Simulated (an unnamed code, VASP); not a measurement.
## VO2: VASP beside the unnamed code

INCAR

```
PREC = Accurate ; ENCUT = 600
EDIFF = 1E-6 ; ISMEAR = -1
SIGMA = 0.05 ; LREAL = F
LASPH = T ; NELM = 200
ALGO = Normal ; ISIF = 2
LWAVE = F ; LCHARG = F
ISPIN = 2 ; MAGMOM = 2 2 0 0 0 0
LORBIT = 11 ; LMAXMIX = 4
GGA = RP ; NBANDS = 38
GGA_COMPAT = F
```

Contents of KPOINTS:

```
regular mesh
0
Gamma
  6 6 9
```

POSCAR

```
VO2
1.0
    4.4769514558      0.0000000000      0.0000000000
    0.0000000000      4.4769514558      0.0000000000
    0.0000000000      0.0000000000      3.0240168340
V O
2 4
Direct
    0.5000000000      0.5000000000      0.5000000000
    0.0000000000      0.0000000000      0.0000000000
    0.2003580000      0.7996420000      0.5000000000
    0.7996420000      0.2003580000      0.5000000000
    0.7003580000      0.7003580000      0.0000000000
    0.2996420000      0.2996420000      0.0000000000
```

File input.yaml:

```yaml
crystal:
  lattice:
    - [4.4769514558, 0.0, 0.0]
    - [0.0, 4.4769514558, 0.0]
    - [0.0, 0.0, 3.024016834]
  atoms:
    - { symbol: V, position: [0.5, 0.5, 0.5], spin: 2.0 }
    - { symbol: V, position: [0.0, 0.0, 0.0], spin: 2.0 }
    - { symbol: O, position: [0.200358, 0.799642, 0.5] }
    - { symbol: O, position: [0.799642, 0.200358, 0.5] }
    - { symbol: O, position: [0.700358, 0.700358, 0.0] }
    - { symbol: O, position: [0.299642, 0.299642, 0.0] }
hamiltonian:
  xc: rpbe
  pseudopotentials: { kind: paw }
magnetization:
  spin_polarized: true
kpoints:
  mp_grid: { grid: [6, 6, 9] }
scf:
  occupations: { method: fermi_dirac, width: 0.05 }
output:
  forces: true
  stress: true
  eigenvalues: true
```

Alike in both runs: task single point; functional RPBE; k mesh 6 × 6 × 9; occupations fermi-dirac, width 0.05 eV; collinear spin.

```csv
,VASP,unnamed code
version,VASP 6.6.1,unnamed code
potentials or method,"VASP PAW PBE potentials, release 64 (V_sv, O)",unnamed-code PAW
plane-wave cutoff (eV),600,420
valence electrons in the cell,50,50
```

|  | VASP | unnamed code | unnamed code less VASP |
| --- | --- | --- | --- |
| gap on the k mesh at the Fermi level (eV) | none | none | - |
| pressure (GPa) | 1.3 | 0.8 | -0.45 |
| traceless stress, the component that is largest in VASP (GPa) | -11.62 | -11.81 | -0.198 |
| rms of the force components (eV/Å) | 0.100 | 0.102 | +0.0019 |
| net moment per atom (μB) | 0.33 | 0.33 | 0.000 |
| size of the moment on the site where the two differ most (μB) | 1.09 | 0.86 | -0.234 |

VASP's potentials were made for PBE, not for RPBE. Site moments also hang on the region over which each program counts them. Atom by atom the forces differ by 0.002 eV/Å (rms over components). A gap of «none» marks a metal or a gap that the smearing closes. With one functional, cell and mesh, what is left measures potentials, basis and numerics.

Cost of the runs:

- unnamed code: 8.2 s of wall time on 2 threads of an Arm Neoverse V2, started by `dft run input.yaml --threads 2 --pin off --max-ram 5120MiB --backend cpu --events-out ev --progress --plain --runs-dir out`.

Each run was timed once on a shared host, so it is rough. A time includes anything else that the run computed. The unnamed code was a development build.
